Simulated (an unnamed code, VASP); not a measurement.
**HgTe in VASP and in the unnamed code**

Contents of POSCAR:

```
HgTe
1.0
    0.0000000000      3.2145000000      3.2145000000
    3.2145000000      0.0000000000      3.2145000000
    3.2145000000      3.2145000000      0.0000000000
Hg Te
1 1
Direct
    0.0000000000      0.0000000000      0.0000000000
    0.7500000000      0.7500000000      0.7500000000
```

Contents of INCAR.step1:

```
SYSTEM = HgTe
PREC = Accurate
ENCUT = 520
EDIFF = 1E-5
ISMEAR = -1
SIGMA = 0.05
LREAL = .False.
LASPH = .True.
NELM = 80
ALGO = Normal
ISIF = 2
LWAVE = .True.
LCHARG = .False.
NBANDS = 16
GGA = PE
```

The input INCAR.step2:

```
SYSTEM = HgTe
PREC = Accurate
ENCUT = 520
EDIFF = 1E-6
ISMEAR = -1
SIGMA = 0.05
LREAL = .False.
LASPH = .True.
NELM = 80
ALGO = Normal
ISIF = 2
LWAVE = .False.
LCHARG = .False.
GGA = PE
LHFCALC = .True.
HFSCREEN = 0.2079
PRECFOCK = Normal
NBANDS = 16
ISTART = 1
```

The input KPOINTS:

```
regular mesh
0
Gamma
  6 6 6
  0 0 0
```

Contents of input:

```
crystal:
  lattice:
    - [0.0, 3.2145, 3.2145]
    - [3.2145, 0.0, 3.2145]
    - [3.2145, 3.2145, 0.0]
  atoms:
    - { symbol: Hg, position: [0.0, 0.0, 0.0] }
    - { symbol: Te, position: [0.75, 0.75, 0.75] }
hamiltonian:
  xc: hse06
  pseudopotentials: { kind: paw }
kpoints:
  mp_grid: { grid: [6, 6, 6] }
  band_path:
    path:
      - [[0.0, 0.0, 0.0], [0.5, 0.0, 0.5], [0.5, 0.25, 0.75], [0.375, 0.375, 0.75], [0.0, 0.0, 0.0], [0.5, 0.5, 0.5], [0.625, 0.25, 0.625], [0.5, 0.25, 0.75], [0.5, 0.5, 0.5], [0.375, 0.375, 0.75]]
      - [[0.625, 0.25, 0.625], [0.5, 0.0, 0.5]]
    npoints: 4
scf:
  occupations: { method: fermi_dirac, width: 0.05 }
  n_extra_bands: 6
output:
  forces: true
  stress: true
  eigenvalues: true
  fatbands: false
```

Alike in both runs: functional HSE06; k mesh 6 × 6 × 6; occupations fermi-dirac, width 0.05 eV; no spin polarisation.

|  | VASP | unnamed code |
| --- | --- | --- |
| version | VASP 6.6.1 | unnamed code |
| potentials or method | VASP PAW PBE potentials, release 64 (Hg, Te) | unnamed-code PAW |
| plane-wave cutoff (eV) | 520 | 420 |
| valence electrons in the cell | 18 | 36 |
| task | single point | band structure |

```csv
,VASP,unnamed code,unnamed code less VASP
gap on the k mesh at the Fermi level (eV),none,none,-
pressure (GPa),3.0,3.0,+0.04
```

A gap of «none» marks a metal or a gap that the smearing closes. VASP's potentials hold 18 valence electrons a cell and the unnamed code's 36, so a difference there can come from the potentials and not from the codes.

Neither program's run includes spin-orbit coupling.

Cost of the runs:

- unnamed code: 72 s of wall time on 1 NVIDIA H100 GPU, with 2 threads of an AMD EPYC 7R13 (Zen 3).

Each time is that of a single run on a shared host, so it is rough. A time includes anything else that the run computed. The unnamed code was a development build. These times show the scale of the cost.
